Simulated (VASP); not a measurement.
Crystal: Hf.

```
Hf
1.0
     3.19670    0.00000    0.00000
    -1.59835    2.76842    0.00000
     0.00000    0.00000    5.05780
Hf
2
Direct
  0.33333 0.66667 0.25000
  0.66667 0.33333 0.75000
```

```yaml
Program: VASP 6.6.1
Task: relaxation of cell and atoms
Functional: LDA
Potentials_or_basis: VASP PAW LDA potentials, release 64 (Hf_pv)
Cutoff: 500 eV
k_mesh: 8 × 8 × 5
Occupations: gaussian, width 0.1 eV
Spin: no spin polarisation
```

At the start: pressure -7.5 GPa; volume 22.38 Å³/atom.

Problem. Where does the relaxation end?

Solution. Over 6 steps the energy falls by 36.8 meV/atom and the volume is 20.87 Å³/atom (-6.7 %); space group P6_3/mmc (No. 194, to 0.1 Å) before and after.

The path:
| step | energy change (eV) | largest force (eV/Å) | pressure (GPa) | volume (Å³) |
| --- | --- | --- | --- | --- |
| 1 | 0.0000 | 0.0000 | -7.50 | 44.76 |
| 2 | 0.0492 | 0.0000 | 12.07 | 38.31 |
| 3 | -0.0731 | 0.0000 | -0.16 | 41.83 |
| 4 | -0.0732 | 0.0000 | 0.01 | 41.77 |
| 5 | -0.0736 | 0.0000 | 0.01 | 41.75 |
| 6 | -0.0736 | 0.0000 | 0.01 | 41.75 |

Final structure:
```
Hf
1.0
     3.11801    0.00000    0.00000
    -1.55900    2.70027    0.00000
     0.00000    0.00000    4.95821
Hf
2
Direct
  0.33333 0.66667 0.25000
  0.66667 0.33333 0.75000
```

Time and hardware: the LDA cell relaxation behind this (2 atoms in its input) needed 38 s (wall time) on one MPI rank of Intel Xeon 8481C. The command was `mpirun -np 1 vasp_std > vasp.out`. The host was shared with other jobs, which can slow a run.
